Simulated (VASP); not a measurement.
# OsSe (F-43m) in VASP: a series of runs

OsSe is run at these levels: PBE, r2SCAN; tasks: single point.

Program: VASP 6.6.1. These are calculated values, not measurements. Logs are shortened: lines on timing, memory, paths and dates and some standing lists are left out, and cuts for length are marked.

**1. The cell of the first run**

The structure is cubic, space group F-43m (No. 216). The conventional cell has a = 5.509 Å, b = 5.509 Å, c = 5.509 Å, α = 90.00°, β = 90.00°, γ = 90.00°. Within 3.2 Å of Os (site symmetry -43m) lie 4 Se at 2.39 Å. Se (site symmetry -43m) has 4 Os at 2.39 Å within 3.2 Å.

**2. Single point, PBE, non-collinear spin, typed start, spin-orbit coupling**

The input, INCAR:

```
SYSTEM = OsSe
PREC = Accurate ; ENCUT = 520
EDIFF = 1E-6 ; ISMEAR = 0
SIGMA = 0.05 ; LREAL = .False.
LASPH = .True. ; NELM = 150
ALGO = Normal ; ISIF = 2
LWAVE = .False. ; LCHARG = .True.
MAGMOM = 0 0 1 0 0 0 ; LORBIT = 11
LSORBIT = .True. ; GGA_COMPAT = .False.
LORBMOM = .True. ; LMAXMIX = 4
GGA = PE ; LVHAR = .True.
NBANDS = 26
```

The input, KPOINTS:

```
Automatic mesh
0
Gamma
  10 10 10
  0 0 0
```

The input, POSCAR:

```
OsSe
1.0
    0.0000000000      2.7546421506      2.7546421506
    2.7546421506      0.0000000000      2.7546421506
    2.7546421506      2.7546421506      0.0000000000
Os Se
1 1
Direct
    0.0000000000      0.0000000000      0.0000000000
    0.2500000000      0.2500000000      0.2500000000
```

Potentials or basis: VASP PAW PBE potentials, release 64 (Os, Se).

Launch:

```console
$ cat potpaw_PBE.64/Os/POTCAR potpaw_PBE.64/Se/POTCAR > POTCAR
$ mpirun -np 1 vasp_ncl > vasp.out
```

OUTCAR:

```text
SYSTEM = OsSe
   PREC = Accurate
   ENCUT = 520
   EDIFF = 1E-6
   ISMEAR = 0
   LREAL = .False.
   LASPH = .True.
   NELM = 150
   ISIF = 2
   LORBIT = 11
   LSORBIT = .True.
   GGA = PE

 ion  position               nearest neighbor table
   1  0.000  0.000  0.000-   2 2.39   2 2.39   2 2.39   2 2.39
   2  0.250  0.250  0.250-   1 2.39   1 2.39   1 2.39   1 2.39

  LATTYP: Found a face centered cubic cell.
 ALAT       =     5.5092843012

  Lattice vectors:

 A1 = (   0.0000000000,   2.7546421506,   2.7546421506)
 A2 = (   2.7546421506,   0.0000000000,   2.7546421506)
 A3 = (   2.7546421506,   2.7546421506,   0.0000000000)

Analysis of symmetry for initial positions (statically):
=====================================================================
 Subroutine PRICEL returns:
 Original cell was already a primitive cell.

 Routine SETGRP: Setting up the symmetry group for a
 face centered cubic supercell.

 Subroutine GETGRP returns: Found 24 space group operations
 (whereof 24 operations were pure point group operations)
 out of a pool of 48 trial point group operations.

The static configuration has the point symmetry T_d .

Analysis of symmetry for dynamics (positions and initial velocities):
=====================================================================
 Subroutine PRICEL returns:
 Original cell was already a primitive cell.

 Routine SETGRP: Setting up the symmetry group for a
 face centered cubic supercell.

 Subroutine GETGRP returns: Found 24 space group operations
 (whereof 24 operations were pure point group operations)
 out of a pool of 48 trial point group operations.

The dynamic configuration has the point symmetry T_d .

Analysis of structural, dynamic, and magnetic symmetry:
=====================================================================
 Subroutine PRICEL returns:
 Original cell was already a primitive cell.

 Routine SETGRP: Setting up the symmetry group for a
 face centered cubic supercell.

 Subroutine GETGRP returns: Found  4 space group operations
 (whereof  4 operations were pure point group operations)
 out of a pool of 48 trial point group operations.

The overall configuration has the point symmetry S_4 .

 Subroutine INISYM returns: Found  4 space group operations
 (whereof  4 operations are pure point group operations),
 and found     1 'primitive' translations

----------------------------------------------------------------------------------------

                                     Primitive cell

  volume of cell :      41.8047

  direct lattice vectors                    reciprocal lattice vectors
     0.000000000  2.754642151  2.754642151    -0.181511780  0.181511780  0.181511780
     2.754642151  0.000000000  2.754642151     0.181511780 -0.181511780  0.181511780
     2.754642151  2.754642151  0.000000000     0.181511780  0.181511780 -0.181511780

  length of vectors
     3.895652289  3.895652289  3.895652289     0.314387625  0.314387625  0.314387625

  position of ions in fractional coordinates (direct lattice)
     0.000000000  0.000000000  0.000000000
     0.250000000  0.250000000  0.250000000

  ion indices of the primitive-cell ions
   primitive index   ion index
                 1           1
                 2           2

----------------------------------------------------------------------------------------

 KPOINTS: Automatic mesh

Automatic generation of k-mesh.
 Grid dimensions read from file:
 generate k-points for:   10   10   10

 Generating k-lattice:

  Cartesian coordinates                     Fractional coordinates (reciprocal lattice)
    -0.018151178  0.018151178  0.018151178     0.100000000  0.000000000  0.000000000
     0.018151178 -0.018151178  0.018151178     0.000000000  0.100000000  0.000000000
     0.018151178  0.018151178 -0.018151178     0.000000000  0.000000000  0.100000000

  Length of vectors
     0.031438763  0.031438763  0.031438763

  Shift w.r.t. Gamma in fractional coordinates (k-lattice)
     0.000000000  0.000000000  0.000000000

 Subroutine IBZKPT returns following result:
 ===========================================

 Found    256 irreducible k-points:

 Following reciprocal coordinates:
            Coordinates               Weight
  0.000000  0.000000  0.000000      1.000000
  0.100000  0.000000  0.000000      4.000000
 -0.100000  0.000000  0.000000      4.000000
  0.200000  0.000000  0.000000      4.000000
 -0.200000  0.000000  0.000000      4.000000
  0.300000  0.000000  0.000000      4.000000
[... 16 lines left out ...]
  0.000000  0.100000  0.300000      4.000000
  0.000000 -0.100000 -0.300000      4.000000
 [... further k-points ...]
[... 21 lines left out ...]
   NSW    =      0    number of steps for IOM
   IBRION =     -1    ionic relax: 0-MD 1-quasi-New 2-CG
   NFREE  =      0    steps in history (QN), initial steepest desc. (CG)
   ISIF   =      2    stress and relaxation
   ISYM   =      2    0-nonsym 1-usesym 2-fastsym
   POTIM  = 0.5000    time-step for ionic-motion
   TEBEG  =    0.0;   TEEND  =   0.0 temperature during run
   PSTRESS=    0.0 pullay stress
   NELECT =      14.0000    total number of electrons
   NUPDOWN=      -1.0000    fix difference up-down
   EMIN   =  10.00;   EMAX   =-10.00  energy-range for DOS
   EFERMI =   0.00;   METHOD = LEGACY
   ISMEAR =     0;   SIGMA  =   0.05  broadening in eV -4-tet -1-fermi 0-gaus
   EFERMI_NEDOS =   21; number of points for ismear=-14 and -15
   IALGO  =     38    algorithm
   IMIX   =      4    mixing-type and parameters
     AMIX     =   0.40;   BMIX     =  1.00
     AMIX_MAG =   1.60;   BMIX_MAG =  1.00
  volume/ion in A,a.u.               =      20.90       141.06
  Fermi-wavevector in a.u.,A,eV,Ry     =   1.136865  2.148364 17.585021  1.292463
  Thomas-Fermi vector in A             =   2.273570
   LORBIT       =     11    0 simple, 1 ext, 2 COOP (PROOUT), +10 PAW based schemes
   GGA     = PE    functional components
   LHFCALC =     F    Hartree Fock is set to
   AEXX    =    0.0000 exact exchange contribution
   IVDW    =     0    specifies the selected vdW correction
   LEPSILON=     F    determine dielectric tensor
   LRPA    =     F    only Hartree local field effects (RPA)
 Gauss-broadening in eV      SIGMA  =   0.05
  energy-cutoff  :      520.00
  volume of cell :       41.80
 maximum number of plane-waves:      2316
 NGX is ok and might be reduce to    30

 number of electron      13.9999999 magnetization       0.0000000      0.0000000      0.0558860

 number of electron      13.9999999 magnetization      -0.0000000     -0.0000000     -0.0206470

 number of electron      13.9999999 magnetization       0.0000000     -0.0000000      0.0004000

 Free energy of the ion-electron system (eV)
  ---------------------------------------------------
  ext. energy  EPLUGINS =         0.00000000
  ---------------------------------------------------
  free energy    TOTEN  =       -13.75590073 eV

  energy without entropy =      -13.75510752  energy(sigma->0) =      -13.75550413

 E-fermi :   5.4355     XC(G=0): -10.6786

 val. band max:        5.4260478073   @ k =   0.0000   0.2000  -0.2000
 cond. band min:       5.4853091668   @ k =   0.1000  -0.4000   0.5000
 fundamental gap:      0.0592613595
 Fermi energy:         5.4355266017

 k-point     1 :       0.0000    0.0000    0.0000
  band No.  band energies     occupation
      1     -10.3149      1.00000
      2     -10.3149      1.00000
      3      -0.5159      1.00000
      4      -0.5158      1.00000
      5      -0.4832      1.00000
      6      -0.4832      1.00000
[... 685 lines left out ...]
     25      13.8391      0.00000
     26      13.8631      0.00000

 [... further k-points ...]
[... 5 lines left out ...]
  --------------------------------------------------------------------------------------
  -------------------------------------------------------------------------------------
  Total        0.4003503      0.4003503      0.4003579      0.0000000      0.0000000      0.0000000
  in kB       15.3435258     15.3435258     15.3438171      0.0000002      0.0000000      0.0000000
  external PRESSURE =      15.3436229 kB  Pullay stress =       0.0000000 kB

 VOLUME and BASIS-vectors are now :
 -----------------------------------------------------------------------------
  energy-cutoff  :      520.00
  volume of cell :       41.80
      direct lattice vectors                 reciprocal lattice vectors
     0.000000000  2.754642151  2.754642151    -0.181511780  0.181511780  0.181511780
     2.754642151  0.000000000  2.754642151     0.181511780 -0.181511780  0.181511780
     2.754642151  2.754642151  0.000000000     0.181511780  0.181511780 -0.181511780

 POSITION                                       TOTAL-FORCE (eV/Angst)
 -----------------------------------------------------------------------------------
      0.00000      0.00000      0.00000        -0.000000     -0.000000     -0.000000
      1.37732      1.37732      1.37732         0.000000      0.000000      0.000000
 -----------------------------------------------------------------------------------
    total drift:                                0.000000      0.000000      0.000000

  FREE ENERGIE OF THE ION-ELECTRON SYSTEM (eV)
  ---------------------------------------------------
  free  energy   TOTEN  =       -13.7559007260 eV

  energy  without entropy=      -13.7551075245  energy(sigma->0) =      -13.75550413

 orbital moment (x)

 # of ion     p       d       tot
 ----------------------------------------
  1         0.000   0.000   0.000
  2         0.000   0.000   0.000
 ----------------------------------------
            0.000   0.000   0.000

 orbital moment (y)

 # of ion     p       d       tot
 ----------------------------------------
  1         0.000   0.000   0.000
  2         0.000   0.000   0.000
 ----------------------------------------
            0.000   0.000   0.000

 orbital moment (z)

 # of ion     p       d       tot
 ----------------------------------------
  1        -0.000  -0.000  -0.000
  2         0.000  -0.000   0.000
 ----------------------------------------
            0.000  -0.000  -0.000

 Spin-Orbit-Coupling matrix elements

 Ion:    1  E_soc:     -0.6574912
 l=   1
     0.0000000    -0.0216909    -0.0216908
    -0.0216909     0.0000000    -0.0216909
    -0.0216908    -0.0216909     0.0000000
 l=   2
     0.0000000    -0.0173397     0.0000000    -0.0173397    -0.0705513
    -0.0173397     0.0000000    -0.0529135    -0.0173397    -0.0176378
     0.0000000    -0.0529135     0.0000000    -0.0529135     0.0000000
    -0.0173397    -0.0173397    -0.0529135     0.0000000    -0.0176378
    -0.0705513    -0.0176378     0.0000000    -0.0176378     0.0000000
 l=   3
     0.0000000     0.0000000     0.0000000     0.0000000     0.0000000     0.0000000     0.0000000
     0.0000000     0.0000000     0.0000000     0.0000000     0.0000000     0.0000000     0.0000000
     0.0000000     0.0000000     0.0000000     0.0000000     0.0000000     0.0000000     0.0000000
     0.0000000     0.0000000     0.0000000     0.0000000     0.0000000     0.0000000     0.0000000
     0.0000000     0.0000000     0.0000000     0.0000000     0.0000000     0.0000000     0.0000000
     0.0000000     0.0000000     0.0000000     0.0000000     0.0000000     0.0000000     0.0000000
     0.0000000     0.0000000     0.0000000     0.0000000     0.0000000     0.0000000     0.0000000

 Ion:    2  E_soc:     -0.0389307
 l=   1
     0.0000000    -0.0064773    -0.0064773
    -0.0064773     0.0000000    -0.0064773
    -0.0064773    -0.0064773     0.0000000
 l=   2
     0.0000000    -0.0000112     0.0000000    -0.0000112     0.0000001
    -0.0000112     0.0000000     0.0000001    -0.0000112     0.0000000
     0.0000000     0.0000001     0.0000000     0.0000001     0.0000000
    -0.0000112    -0.0000112     0.0000001     0.0000000     0.0000000
     0.0000001     0.0000000     0.0000000     0.0000000     0.0000000
 l=   3
     0.0000000     0.0000000     0.0000000     0.0000000     0.0000000     0.0000000     0.0000000
     0.0000000     0.0000000     0.0000000     0.0000000     0.0000000     0.0000000     0.0000000
     0.0000000     0.0000000     0.0000000     0.0000000     0.0000000     0.0000000     0.0000000
     0.0000000     0.0000000     0.0000000     0.0000000     0.0000000     0.0000000     0.0000000
     0.0000000     0.0000000     0.0000000     0.0000000     0.0000000     0.0000000     0.0000000
     0.0000000     0.0000000     0.0000000     0.0000000     0.0000000     0.0000000     0.0000000
     0.0000000     0.0000000     0.0000000     0.0000000     0.0000000     0.0000000     0.0000000

 total charge

# of ion       s       p       d       tot
------------------------------------------
    1        0.588   0.472   6.213   7.273
    2        1.420   2.326   0.191   3.937
--------------------------------------------------
tot          2.009   2.797   6.403  11.210

 magnetization (x)

# of ion       s       p       d       tot
------------------------------------------
    1        0.000   0.000  -0.000  -0.000
    2        0.000   0.000   0.000   0.000
--------------------------------------------------
tot          0.000   0.000  -0.000  -0.000

 magnetization (y)

# of ion       s       p       d       tot
------------------------------------------
    1        0.000   0.000   0.000   0.000
    2        0.000   0.000   0.000   0.000
--------------------------------------------------
tot          0.000   0.000   0.000   0.000

 magnetization (z)

# of ion       s       p       d       tot
------------------------------------------
    1       -0.000   0.000   0.000   0.000
    2        0.000  -0.000  -0.000  -0.000
--------------------------------------------------
tot          0.000  -0.000   0.000   0.000
```

Wall time 10 min (1 thread of Intel Xeon 8259CL, shared host); peak memory 0.58 GiB.

What came out:

```yaml
Free_energy: -13.7559 eV
Pressure: 1.5 GPa
Net_moment: 0.00 μB per cell
Valence_electrons_inside_the_program's_atomic_spheres: Os 7.27; Se 3.94
```

Moments on the atoms (μB; x, y, z):
```
Os  0.00 0.00 0.00
Se  0.00 0.00 0.00
```

(Part 1 of 2 ends here.)
